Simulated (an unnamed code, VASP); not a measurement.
## MgSn6N in VASP and in the unnamed code

```
Mg Sn N
1.0
     3.16091    0.00043    0.06957
     0.00087    3.07194   -0.00036
     0.44838   -0.00360   19.77532
Mg Sn N
1 6 1
Direct
  0.00001 0.12515 0.00000
  0.69512 0.62477 0.57418
  0.30499 0.62459 0.42581
  0.44986 0.62522 0.11944
  0.55008 0.62519 0.88057
  0.24810 0.62501 0.72159
  0.75180 0.62493 0.27841
  0.50003 0.62515 0.00000
```

Change from the starting cell: cell x1, atoms moved at random (sigma 0.05 Å) and cell strained at random (1.5 %), then relaxed without symmetry.

Alike in both runs: functional PBE; k mesh 8 × 8 × 1; occupations gaussian, width 0.2 eV; no spin polarisation.

The unnamed code relaxed the structure, and its values are those at the end. VASP's run is a single point on that final structure, the one shown.

```csv
,VASP,unnamed code
version,VASP 6.6.1,unnamed code
potentials or method,"VASP PAW PBE potentials, release 64 (Mg, Sn_d, N)","scalar-relativistic, plane waves, PAW"
plane-wave cutoff (eV),520,420
valence electrons in the cell,91,99
```

```tsv
	VASP	unnamed code	unnamed code less VASP
gap on the k mesh at the Fermi level (eV)	none	none	-
pressure (GPa)	-0.1	0.0	+0.08
```

A gap of «none» marks a metal or a gap that the smearing closes. VASP's potentials hold 91 valence electrons a cell and the unnamed code's 99, so a difference there can come from the potentials and not from the codes.

Time and hardware:

|  | VASP | unnamed code |
| --- | --- | --- |
| wall time | not given | 14 min |
| run on | 1 core | 1 thread |
| processor | AMD EPYC 9R45 (Zen 5) | Arm Neoverse V1 |
| launch command | `mpirun -np 1 vasp_std > vasp.out` | `dft run input.yaml --threads 1 --pin off --max-ram 2560MiB --backend cpu --events-out ev --progress --plain --runs-dir out` |

Each run was timed once on a shared host, so it is rough. The unnamed code's time covers its whole relaxation, of 19 steps. The unnamed code was a development build.
